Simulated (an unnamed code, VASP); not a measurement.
Sc3NbO2: VASP beside the unnamed code

```
CELL_PARAMETERS angstrom
3.13928 0.00000 0.00000
-1.56964 2.71870 0.00000
0.00000 0.00000 20.35177
ATOMIC_POSITIONS crystal
Sc 0.66667 0.33333 0.11955
Sc 0.66667 0.33333 0.61955
Sc 0.33333 0.66667 0.38045
Sc 0.33333 0.66667 0.88045
Sc 0.00000 0.00000 0.25000
Sc 0.00000 0.00000 0.75000
Nb 0.00000 0.00000 0.50000
Nb 0.00000 0.00000 0.00000
O 0.66667 0.33333 0.31132
O 0.66667 0.33333 0.81132
O 0.33333 0.66667 0.18868
O 0.33333 0.66667 0.68868
```

Alike in both runs: task single point; functional PBE; k mesh 12 × 12 × 1; occupations gaussian, width 0.2 eV; no spin polarisation.

|  | VASP | unnamed code |
| --- | --- | --- |
| version | VASP 6.6.1 | unnamed code |
| potentials or method | VASP PAW PBE potentials, release 64 (Sc_sv, Nb_sv, O) | scalar-relativistic, plane waves, PAW |
| plane-wave cutoff (eV) | 600 | 420 |
| valence electrons in the cell | 116 | 116 |

|  | VASP | unnamed code | unnamed code less VASP |
| --- | --- | --- | --- |
| gap on the k mesh at the Fermi level (eV) | none | none | - |
| pressure (GPa) | 0.4 | 0.1 | -0.39 |
| traceless stress, the component that is largest in VASP (GPa) | -0.13 | -0.16 | -0.030 |
| rms of the force components (eV/Å) | 0.022 | 0.006 | -0.0158 |

Atom by atom the forces differ by 0.017 eV/Å (rms over components). A gap of «none» marks a metal or a gap that the smearing closes.

Run times:

|  | VASP | unnamed code |
| --- | --- | --- |
| wall time | not given | 18 s |
| run on | 1 core | 1 thread |
| processor | virtual AMD Turin | Intel Xeon at 2.7 GHz |
| launch command | `mpirun -np 1 vasp_std > vasp.out` | `dft run input.yaml --threads 1 --pin off --max-ram 2560MiB --backend cpu --events-out ev --progress --plain --runs-dir out` |

Each time is that of a single run on a host shared with other jobs, which can slow it. A time includes anything else that the run computed. The unnamed code was a development build.
